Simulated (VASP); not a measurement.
# Si7O16 (a cell with a defect) in VASP: notebook

Si7O16 (a cell with a defect) is run at these levels: PBE; tasks: single point.

Program: VASP 6.6.1. These are calculated values, not measurements. Logs are shortened: lines on timing, memory, paths and dates and some standing lists are left out, and cuts for length are marked.

## 1. The cell of the first run

The cell holds a defect, 23 atoms: a = 8.726 Å, b = 8.726 Å, c = 7.186 Å, α = 65.69°, β = 65.69°, γ = 48.63°.

## 2. Single point, PBE

The input, INCAR:

```
PREC     = Accurate       # precision mode
ENCUT    = 520            # plane-wave cutoff, eV
EDIFF    = 1E-6           # SCF threshold, eV
ISMEAR   = -1             # smearing method
SIGMA    = 0.01           # smearing width, eV
LREAL    = False          # projectors in reciprocal space
LASPH    = True           # aspherical terms in the spheres
NELM     = 120            # most SCF steps
ALGO     = Normal         # electronic algorithm
ISIF     = 2              # what is computed and relaxed
LWAVE    = False          # write WAVECAR
LCHARG   = False          # write CHGCAR
GGA      = PE             # functional
NBANDS   = 79             # bands
NELECT   = 126.0        
GGA_COMPAT= False
```

The input, KPOINTS:

```
regular mesh
0
Gamma
  1 1 1
```

The input, POSCAR:

```
Si7O16
1.0
    0.0000000000      5.0813926894      7.0944098913
    5.0813926894      0.0000000000      7.0944098913
    5.0813926894      5.0813926894      0.0000000000
Si O
7 16
Direct
    0.2530444743      0.2538307857      0.4456979009
    0.7451603971      0.7478727511      0.9510859004
    0.0680010745      0.6921774439      0.1255778905
    0.5876949082      0.1679892096      0.6172449800
    0.4150422679      0.8326997679      0.3698931189
    0.9309300812      0.3073103549      0.8871489568
    0.0012877733     -0.0001104977      0.3007607502
    0.1044592409      0.2414173805      0.6708960131
    0.5475755089      0.7770998146      0.1363317589
    0.4625661938      0.3304562316      0.7626643503
    0.9521971894      0.8592561817      0.2760428790
    0.4441672354      0.2316444541      0.4686587133
    0.8900228581      0.7603935212      1.0218330984
    0.2039190805      0.8516528054      0.4070142577
    0.7463510934      0.2927202096      0.9318858471
    0.0526999488      0.1375826077      0.0846238965
    0.5467390109      0.6662602969      0.5467866497
    0.3420406820      0.0688159284      0.3421770913
    0.8773070343      0.5271026073      0.8863933323
    0.2519595955      0.7057234516      0.9671577147
    0.7958523893      0.1517975323      0.4570357532
    0.1218293067      0.4719157412      0.2896796362
    0.6656557502      0.9289903795      0.7462342294
```

Potentials or basis: VASP PAW PBE potentials, release 64 (Si, O).

Command:

```sh
$ cat potpaw_PBE.64/Si/POTCAR potpaw_PBE.64/O/POTCAR > POTCAR
$ mpirun -np 1 vasp_gam > vasp.out
```

OUTCAR:

```text
PREC = Accurate
   ENCUT = 520
   EDIFF = 1E-6
   ISMEAR = -1
   LREAL = False
   LASPH = True
   NELM = 120
   ISIF = 2
   GGA = PE
   NELECT = 126.0

 ion  position               nearest neighbor table
   1  0.253  0.254  0.446-  22 1.62  18 1.62  12 1.62   8 1.62
   2  0.745  0.748  0.951-  19 1.62   9 1.62  23 1.62  13 1.62   5 3.13   4 3.15
   3  0.068  0.692  0.126-  20 1.59  13 1.64  22 1.64  11 1.66   7 3.04
   4  0.588  0.168  0.617-  10 1.59  12 1.65  21 1.65  23 1.65   7 3.06   2 3.15
   5  0.415  0.833  0.370-  17 1.59   9 1.65  14 1.65  18 1.65   7 3.05   2 3.13
   6  0.931  0.307  0.887-  15 1.59   8 1.64  19 1.64  16 1.66   7 3.03
   7  0.001  1.000  0.301-  14 1.63  11 1.63  21 1.63  16 1.63   6 3.03   3 3.04   5 3.05   4 3.06

   8  0.104  0.241  0.671-   1 1.62   6 1.64
   9  0.548  0.777  0.136-   2 1.62   5 1.65
  10  0.463  0.330  0.763-   4 1.59
  11  0.952  0.859  0.276-   7 1.63   3 1.66
  12  0.444  0.232  0.469-   1 1.62   4 1.65
  13  0.890  0.760  0.022-   2 1.62   3 1.64
  14  0.204  0.852  0.407-   7 1.63   5 1.65
  15  0.746  0.293  0.932-   6 1.59
  16  0.053  0.138  0.085-   7 1.63   6 1.66
  17  0.547  0.666  0.547-   5 1.59
  18  0.342  0.069  0.342-   1 1.62   5 1.65
  19  0.877  0.527  0.886-   2 1.62   6 1.64
  20  0.252  0.706  0.967-   3 1.59
  21  0.796  0.152  0.457-   7 1.63   4 1.65
  22  0.122  0.472  0.290-   1 1.62   3 1.64
  23  0.666  0.929  0.746-   2 1.62   4 1.65

  LATTYP: Found a body centered tetragonal cell.
 ALAT       =     7.1861744571
 C/A-ratio  =     1.9744608021

  Lattice vectors:

 A1 = (  -5.0813926894,   0.0000000000,   7.0944098913)
 A2 = (   5.0813926894,   0.0000000000,   7.0944098913)
 A3 = (   0.0000000000,   5.0813926894,  -7.0944098913)

Analysis of symmetry for initial positions (statically):
=====================================================================
 Subroutine PRICEL returns:
 Original cell was already a primitive cell.

 Routine SETGRP: Setting up the symmetry group for a
 body centered tetragonal supercell.

 Subroutine GETGRP returns: Found  1 space group operations
 (whereof  1 operations were pure point group operations)
 out of a pool of 16 trial point group operations.

The static configuration has the point symmetry C_1 .

Analysis of symmetry for dynamics (positions and initial velocities):
=====================================================================
 Subroutine PRICEL returns:
[... 131 lines left out ...]
   IBRION =     -1    ionic relax: 0-MD 1-quasi-New 2-CG
   NFREE  =      0    steps in history (QN), initial steepest desc. (CG)
   ISIF   =      2    stress and relaxation
   ISYM   =      2    0-nonsym 1-usesym 2-fastsym
   POTIM  = 0.5000    time-step for ionic-motion
   TEBEG  =    0.0;   TEEND  =   0.0 temperature during run
   PSTRESS=    0.0 pullay stress
   NELECT =     126.0000    total number of electrons
   NUPDOWN=      -1.0000    fix difference up-down
   EMIN   =  10.00;   EMAX   =-10.00  energy-range for DOS
   EFERMI =   0.00;   METHOD = LEGACY
   ISMEAR =    -1;   SIGMA  =   0.01  broadening in eV -4-tet -1-fermi 0-gaus
   EFERMI_NEDOS =   21; number of points for ismear=-14 and -15
   IALGO  =     38    algorithm
   IMIX   =      4    mixing-type and parameters
     AMIX     =   0.40;   BMIX     =  1.00
     AMIX_MAG =   1.60;   BMIX_MAG =  1.00
  volume/ion in A,a.u.               =      15.93       107.49
  Fermi-wavevector in a.u.,A,eV,Ry     =   1.146994  2.167504 17.899755  1.315595
  Thomas-Fermi vector in A             =   2.283676
   LORBIT       =      0    0 simple, 1 ext, 2 COOP (PROOUT), +10 PAW based schemes
   GGA     = PE    functional components
   LHFCALC =     F    Hartree Fock is set to
   AEXX    =    0.0000 exact exchange contribution
   IVDW    =     0    specifies the selected vdW correction
   LEPSILON=     F    determine dielectric tensor
   LRPA    =     F    only Hartree local field effects (RPA)
 non-spin polarized calculation
  energy-cutoff  :      520.00
  volume of cell :      366.36
 maximum number of plane-waves:      4932
 NGX is ok and might be reduce to    70

 number of electron     125.9999996 magnetization

 Free energy of the ion-electron system (eV)
  ---------------------------------------------------
  ext. energy  EPLUGINS =         0.00000000
  ---------------------------------------------------
  free energy    TOTEN  =      -167.89620674 eV

  energy without entropy =     -167.86308614  energy(sigma->0) =     -167.87964644

 E-fermi :  -0.1577     XC(G=0):  -8.0742

 val. band max:       -0.1710763363   @ k =   0.0000   0.0000   0.0000
 cond. band min:      -0.1515738783   @ k =   0.0000   0.0000   0.0000
 fundamental gap:      0.0195024580
 Fermi energy:        -0.1577155910

 k-point     1 :       0.0000    0.0000    0.0000
  band No.  band energies     occupation
      1     -20.3589      2.00000
      2     -19.6570      2.00000
      3     -19.6315      2.00000
      4     -19.4437      2.00000
      5     -19.3832      2.00000
      6     -19.3684      2.00000
[... 67 lines left out ...]
     74       8.5489      0.00000
     75       8.5853      0.00000
 [bands above 75 left out]

------------------------ aborting loop because EDIFF is reached ----------------------------------------

  FORCE on cell =-STRESS in cart. coord.  units (eV):
  Direction    XX          YY          ZZ          XY          YZ          ZX
  --------------------------------------------------------------------------------------
  -------------------------------------------------------------------------------------
  Total       15.1518599     15.2370045     11.2717585     -0.6386916     -0.4403796      0.0707967
  in kB       66.2620305     66.6343842     49.2935924     -2.7931227     -1.9258655      0.3096077
  external PRESSURE =      60.7300024 kB  Pullay stress =       0.0000000 kB

 VOLUME and BASIS-vectors are now :
 -----------------------------------------------------------------------------
  energy-cutoff  :      520.00
  volume of cell :      366.36
      direct lattice vectors                 reciprocal lattice vectors
     0.000000000  5.081392689  7.094409891    -0.098398221  0.098398221  0.070478025
     5.081392689  0.000000000  7.094409891     0.098398221 -0.098398221  0.070478025
     5.081392689  5.081392689  0.000000000     0.098398221  0.098398221 -0.070478025

 POSITION                                       TOTAL-FORCE (eV/Angst)
 -----------------------------------------------------------------------------------
      3.55458      3.55058      3.59598        -0.030962     -0.008163      0.011232
      8.63308      8.61929     10.59219        -0.069804      0.001604      0.000955
      4.15534      0.98365      5.39302         0.016354     -0.053075     -0.136466
      3.99008      6.12277      5.36113        -0.048740     -0.054507      0.012797
      6.11085      3.98856      8.85199        -0.045806     -0.081239     -0.003450
      6.06952      9.23837      8.78459        -0.038226     -0.027948      0.119825
[... 15 lines left out ...]
      3.86997      2.09104      4.21227         0.001996      0.006093      0.012469
      8.51247      7.17437     11.31307        -0.021683     -0.002957     -0.002780
 -----------------------------------------------------------------------------------
    total drift:                               -0.000778     -0.000632      0.001259

  FREE ENERGIE OF THE ION-ELECTRON SYSTEM (eV)
  ---------------------------------------------------
  free  energy   TOTEN  =      -167.8962067380 eV

  energy  without entropy=     -167.8630861429  energy(sigma->0) =     -167.87964644
```

OSZICAR:

```text
N       E                     dE             d eps       ncg     rms          rms(c)
DAV:   1     0.126263590510E+04    0.12626E+04   -0.73173E+04   158   0.153E+03
DAV:   2    -0.807825958069E+02   -0.13434E+04   -0.13074E+04   220   0.374E+02
DAV:   3    -0.190707247670E+03   -0.10992E+03   -0.10911E+03   180   0.120E+02
[... 34 lines left out ...]
DAV:  38    -0.167896188702E+03   -0.32964E-04   -0.16658E-05   148   0.115E-02    0.766E-02
DAV:  39    -0.167896199273E+03   -0.10571E-04   -0.49586E-06   124   0.598E-03    0.490E-02
DAV:  40    -0.167896203566E+03   -0.42930E-05   -0.19055E-05   108   0.558E-03    0.212E-02
DAV:  41    -0.167896207677E+03   -0.41118E-05   -0.30827E-06   108   0.640E-03    0.311E-02
DAV:  42    -0.167896206738E+03    0.93947E-06   -0.14445E-06   108   0.368E-03
   1 F= -.16789621E+03 E0= -.16787965E+03  d E =-.331206E-01
```

It took 3.1 min on 1 thread of Intel Xeon (Emerald Rapids), shared host; peak memory 0.56 GiB.

Results:

| Property | Result |
| --- | --- |
| Free energy | -167.8962 eV |
| Largest force | 0.147 eV/Å |

Forces on the atoms (eV/Å):
```
Si  -0.031 -0.008  0.011
Si  -0.070  0.002  0.001
Si   0.016 -0.053 -0.136
Si  -0.049 -0.055  0.013
Si  -0.046 -0.081 -0.003
Si  -0.038 -0.028  0.120
Si   0.053  0.053 -0.016
O    0.044  0.002 -0.004
O    0.060  0.049 -0.008
O    0.096  0.014 -0.009
O    0.023  0.005  0.020
O    0.004  0.024  0.008
O    0.004  0.042  0.011
O    0.024 -0.029  0.021
O    0.027 -0.066 -0.079
O    0.026  0.018 -0.023
O   -0.041  0.109 -0.006
O    0.022 -0.047 -0.014
O    0.015  0.003  0.014
O   -0.081  0.022  0.093
O   -0.039  0.021 -0.024
O    0.002  0.006  0.012
O   -0.022 -0.003 -0.003
```

Caveat: the k points lie up to 0.98 Å⁻¹ apart, too coarse for converged energies, forces and pressures; the cell carries a net charge on a neutralising background, which shifts energy and pressure; the cell is charged against a uniform background, so pressure and absolute levels hang on convention.

## 3. Single point, PBE

The input, INCAR:

```
ALGO = Normal ; EDIFF = 1E-6
ENCUT = 520 ; GGA = PE
GGA_COMPAT = False ; ISIF = 2
ISMEAR = -1 ; LASPH = True
LCHARG = False ; LREAL = False
LWAVE = False ; NBANDS = 79
NELM = 120 ; PREC = Accurate
SIGMA = 0.01
```

The input, KPOINTS:

```
k-points
0
Gamma
  1 1 1
```

The input, POSCAR:

```
Si7O16
1.0
    0.0000000000      5.0813926894      7.0944098913
    5.0813926894      0.0000000000      7.0944098913
    5.0813926894      5.0813926894      0.0000000000
Si O
7 16
Direct
    0.2285279671      0.2308584633      0.5154708453
    0.7697507586      0.7715424608      0.9744744135
    0.1711674853      0.6010546002      0.1107014576
    0.5852143449      0.1848456645      0.6148032637
    0.4133628933      0.8170862581      0.3842849169
    0.8267684120      0.4017599768      0.8829834992
   -0.0007354185      0.0012867494      0.2480304332
   -0.0124210011      0.3443245873      0.6550746485
    0.6076028273      0.8073324781      0.2010969089
    0.4477379327      0.4471653760      0.6018899135
    1.0316854221      0.8125238104      0.2016730337
    0.3921071637      0.1932326084      0.6152998343
    1.0113649017      0.6570893386      0.9856814668
    0.2124699783      0.8955065538      0.3156473897
    0.6100317950      0.4041528952      0.9528699559
   -0.0340332341      0.1918854701      0.0473135765
    0.5505801646      0.5551125506      0.4976729584
    0.3206790508     -0.0022960888      0.5036001563
    0.7724211729      0.6166358620      0.8952342278
    0.3891257756      0.5974885760      0.9692729201
    0.7870279406      0.1049135075      0.4247078189
    0.2236917500      0.3877946299      0.2852209575
    0.6761274814      1.0061669000      0.8238526908
```

Potentials or basis: VASP PAW PBE potentials, release 64 (Si, O).

Command:

```sh
$ cat potpaw_PBE.64/Si/POTCAR potpaw_PBE.64/O/POTCAR > POTCAR
$ mpirun -np 1 vasp_gam > vasp.out
```

It took 69 s on 1 thread of Intel Xeon 8481C, shared host; peak memory 0.54 GiB.

The run converged. Its results:

```
Free energy   : -170.7596 eV
Pressure      : -6.4 GPa
Largest force : 0.089 eV/Å
```

Forces on the atoms (eV/Å):
```
Si   0.009 -0.020  0.002
Si  -0.004 -0.013  0.002
Si  -0.007 -0.018 -0.048
Si  -0.026  0.054 -0.042
Si   0.024 -0.036  0.043
Si  -0.021 -0.005  0.076
Si   0.013  0.016  0.000
O    0.009 -0.005  0.005
O   -0.007 -0.002  0.002
O    0.018  0.003 -0.087
O   -0.011 -0.004  0.015
O    0.001 -0.026  0.001
O    0.001  0.001 -0.006
O   -0.004 -0.011 -0.012
O   -0.015  0.021  0.005
O    0.001 -0.006 -0.017
O   -0.003  0.009  0.071
O   -0.008  0.055 -0.001
O   -0.016  0.047 -0.005
O    0.034 -0.047 -0.015
O   -0.011 -0.001  0.010
O    0.019  0.005  0.002
O    0.004 -0.017 -0.002
```

Stress tensor (GPa, compression positive):
```
-5.28  4.47  0.12
 4.47 -5.30 -0.16
 0.12 -0.16 -8.76
```

Levels at points of the mesh, in eV from the Fermi level:
```
           k point  band 60  band 61  band 62  band 63  band 64  band 65
(0.00, 0.00, 0.00)    -1.33    -0.40    -0.29     2.99     3.30     3.96
```

Caveat: the k points lie up to 0.98 Å⁻¹ apart, too coarse for converged energies, forces and pressures.
